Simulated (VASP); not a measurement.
# SiC in VASP: notebook, part 2 of 2

VASP 6.6.1. The steps go on from the part before.

## Step 3: Single point, PBE

File INCAR:

```
SYSTEM = SiC
PREC = Accurate
ENCUT = 520
EDIFF = 1E-6
ISMEAR = 0
SIGMA = 0.03
LREAL = .False.
LASPH = .True.
NELM = 120
ALGO = Normal
ISIF = 2
LWAVE = .False.
LCHARG = .True.
GGA = PE
LELF = .True.
LVHAR = .True.
NBANDS = 36
GGA_COMPAT = .False.
```

File KPOINTS:

```
regular mesh
0
Gamma
  12 12 2
  0 0 0
```

File POSCAR:

```
SiC
1.0
    3.0968546464      0.0000000000      0.0000000000
   -1.5484273232      2.6819547463      0.0000000000
    0.0000000000      0.0000000000     15.1714251637
Si C
6 6
Direct
    0.0000000000      0.0000000000      0.0000000000
    0.3333330000      0.6666670000      0.1666666777
    0.6666670000      0.3333330000      0.3333333554
    0.0000000000      0.0000000000      0.5000000993
    0.3333330000      0.6666670000      0.6666667770
    0.6666670000      0.3333330000      0.8333334547
    0.0000000000      0.0000000000      0.1249999917
    0.3333330000      0.6666670000      0.2916667356
    0.6666670000      0.3333330000      0.4583334133
    0.0000000000      0.0000000000      0.6250000910
    0.3333330000      0.6666670000      0.7916667687
    0.6666670000      0.3333330000      0.9583334464
```

Potentials or basis: VASP PAW PBE potentials, release 64 (Si, C).

Command:

```console
> cat potpaw_PBE.64/Si/POTCAR potpaw_PBE.64/C/POTCAR > POTCAR
> mpirun -np 1 vasp_std > vasp.out
```

OUTCAR:

```text
SYSTEM = SiC
   PREC = Accurate
   ENCUT = 520
   EDIFF = 1E-6
   ISMEAR = 0
   LREAL = .False.
   LASPH = .True.
   NELM = 120
   ISIF = 2
   GGA = PE

 ion  position               nearest neighbor table
   1  0.000  0.000  0.000-  12 1.90   7 1.90  12 1.90  12 1.90   6 3.10   6 3.10   6 3.10   2 3.10
                             2 3.10   2 3.10
   2  0.333  0.667  0.167-   7 1.90   8 1.90   7 1.90   7 1.90   3 3.10   1 3.10   3 3.10   1 3.10
                             1 3.10   3 3.10
   3  0.667  0.333  0.333-   8 1.90   8 1.90   9 1.90   8 1.90   2 3.10   2 3.10   4 3.10   4 3.10
                             4 3.10   2 3.10
   4  0.000  0.000  0.500-   9 1.90  10 1.90   9 1.90   9 1.90   5 3.10   3 3.10   5 3.10   5 3.10
                             3 3.10   3 3.10
   5  0.333  0.667  0.667-  10 1.90  11 1.90  10 1.90  10 1.90   6 3.10   4 3.10   6 3.10   4 3.10
                             4 3.10   6 3.10
   6  0.667  0.333  0.833-  11 1.90  11 1.90  12 1.90  11 1.90   1 3.10   1 3.10   1 3.10   5 3.10
                             5 3.10   5 3.10
   7  0.000  0.000  0.125-   2 1.90   1 1.90   2 1.90   2 1.90
   8  0.333  0.667  0.292-   3 1.90   3 1.90   2 1.90   3 1.90
   9  0.667  0.333  0.458-   4 1.90   3 1.90   4 1.90   4 1.90
  10  0.000  0.000  0.625-   5 1.90   4 1.90   5 1.90   5 1.90
  11  0.333  0.667  0.792-   6 1.90   6 1.90   5 1.90   6 1.90
  12  0.667  0.333  0.958-   1 1.90   6 1.90   1 1.90   1 1.90

  LATTYP: Found a hexagonal cell.
 ALAT       =     3.0968546464
 C/A-ratio  =     4.8989787691

  Lattice vectors:

 A1 = (   3.0968546464,   0.0000000000,   0.0000000000)
 A2 = (  -1.5484273232,   2.6819547463,   0.0000000000)
 A3 = (   0.0000000000,   0.0000000000,  15.1714251637)

Analysis of symmetry for initial positions (statically):
=====================================================================
 Subroutine PRICEL returns following result:

  LATTYP: Found a face centered cubic cell.
 ALAT       =     4.3796121413
[... 170 lines left out ...]
   LRPA    =     F    only Hartree local field effects (RPA)
 non-spin polarized calculation
 Gauss-broadening in eV      SIGMA  =   0.03
  energy-cutoff  :      520.00
  volume of cell :      126.01
 maximum number of plane-waves:      3436
 NGX is ok and might be reduce to    24
   NGX = 11   NGY = 11   NGZ = 57

 number of electron      48.0000002 magnetization

 Free energy of the ion-electron system (eV)
  ---------------------------------------------------
  ext. energy  EPLUGINS =         0.00000000
  ---------------------------------------------------
  free energy    TOTEN  =       -90.36589927 eV

  energy without entropy =      -90.36589927  energy(sigma->0) =      -90.36589927

 E-fermi :   8.1394     XC(G=0): -11.2915

 val. band max:        7.9410897645   @ k =   0.0000   0.0000   0.0000
 cond. band min:       9.3118313848   @ k =   0.5000  -0.0000   0.0000
 fundamental gap:      1.3707416203
 Fermi energy:         8.1393955685

 k-point     1 :       0.0000    0.0000    0.0000
  band No.  band energies     occupation
      1      -7.3460      2.00000
      2      -6.8133      2.00000
      3      -6.8133      2.00000
      4      -5.3068      2.00000
      5      -5.3068      2.00000
      6      -3.8347      2.00000
[... 925 lines left out ...]
     35      15.3987      0.00000
     36      15.6842      0.00000

 [... further k-points ...]

------------------------ aborting loop because EDIFF is reached ----------------------------------------

  FORCE on cell =-STRESS in cart. coord.  units (eV):
  Direction    XX          YY          ZZ          XY          YZ          ZX
  --------------------------------------------------------------------------------------
  -------------------------------------------------------------------------------------
  Total       -0.0272777     -0.0272777     -0.0282885      0.0000000     -0.0000000      0.0000000
  in kB       -0.3468323     -0.3468323     -0.3596850      0.0000000     -0.0000000      0.0000000
  external PRESSURE =      -0.3511165 kB  Pullay stress =       0.0000000 kB

 VOLUME and BASIS-vectors are now :
 -----------------------------------------------------------------------------
  energy-cutoff  :      520.00
  volume of cell :      126.01
      direct lattice vectors                 reciprocal lattice vectors
     3.096854646  0.000000000  0.000000000     0.322908278  0.186431184  0.000000000
    -1.548427323  2.681954746  0.000000000     0.000000000  0.372862369  0.000000000
     0.000000000  0.000000000 15.171425164     0.000000000  0.000000000  0.065913386

 POSITION                                       TOTAL-FORCE (eV/Angst)
 -----------------------------------------------------------------------------------
      0.00000      0.00000      0.00000        -0.000000      0.000000     -0.000002
     -0.00000      1.78797      2.52857        -0.000000      0.000000     -0.000002
      1.54843      0.89398      5.05714        -0.000000      0.000000     -0.000002
      0.00000      0.00000      7.58571        -0.000000      0.000000     -0.000002
     -0.00000      1.78797     10.11429        -0.000000      0.000000     -0.000002
      1.54843      0.89398     12.64286        -0.000000      0.000000     -0.000002
      0.00000      0.00000      1.89643         0.000000     -0.000000      0.000002
     -0.00000      1.78797      4.42500         0.000000     -0.000000      0.000002
      1.54843      0.89398      6.95357         0.000000     -0.000000      0.000002
      0.00000      0.00000      9.48214        -0.000000     -0.000000      0.000002
     -0.00000      1.78797     12.01071         0.000000     -0.000000      0.000002
      1.54843      0.89398     14.53928         0.000000     -0.000000      0.000002
 -----------------------------------------------------------------------------------
    total drift:                               -0.000000     -0.000005     -0.000020

  FREE ENERGIE OF THE ION-ELECTRON SYSTEM (eV)
  ---------------------------------------------------
  free  energy   TOTEN  =       -90.3658992733 eV

  energy  without entropy=      -90.3658992733  energy(sigma->0) =      -90.36589927
```

OSZICAR:

```text
N       E                     dE             d eps       ncg     rms          rms(c)
DAV:   1     0.124053587614E+03    0.12405E+03   -0.21686E+04  2736   0.119E+03
DAV:   2    -0.890869835692E+02   -0.21314E+03   -0.20060E+03  3560   0.210E+02
DAV:   3    -0.101061607526E+03   -0.11975E+02   -0.11883E+02  3616   0.470E+01
DAV:   4    -0.101245194255E+03   -0.18359E+00   -0.18315E+00  3496   0.666E+00
DAV:   5    -0.101249099267E+03   -0.39050E-02   -0.39014E-02  3452   0.925E-01    0.212E+01
DAV:   6    -0.906293689096E+02    0.10620E+02   -0.31598E+01  3384   0.207E+01    0.948E+00
DAV:   7    -0.904146675399E+02    0.21470E+00   -0.31794E+00  3768   0.676E+00    0.409E+00
DAV:   8    -0.903697580811E+02    0.44909E-01   -0.19528E-01  3308   0.178E+00    0.130E+00
DAV:   9    -0.903650590123E+02    0.46991E-02   -0.29628E-02  3392   0.795E-01    0.184E-01
DAV:  10    -0.903657595460E+02   -0.70053E-03   -0.24202E-03  3516   0.210E-01    0.952E-02
DAV:  11    -0.903658940276E+02   -0.13448E-03   -0.33521E-04  3316   0.989E-02    0.201E-02
DAV:  12    -0.903658973001E+02   -0.32725E-05   -0.13158E-05  3400   0.170E-02    0.841E-03
DAV:  13    -0.903658983390E+02   -0.10389E-05   -0.56177E-07  2492   0.361E-03    0.170E-03
DAV:  14    -0.903658992733E+02   -0.93428E-06   -0.39002E-07  1976   0.264E-03
   1 F= -.90365899E+02 E0= -.90365899E+02  d E =-.186008E-22
```

Run time: 2.9 min. Hardware: 1 thread of Intel Xeon 8481C, shared host; peak memory 0.31 GiB.

What came out:

```yaml
Free_energy: -90.3659 eV
Pressure: 0.0 GPa
Band_gap_on_the_k_mesh: 1.37 eV
```
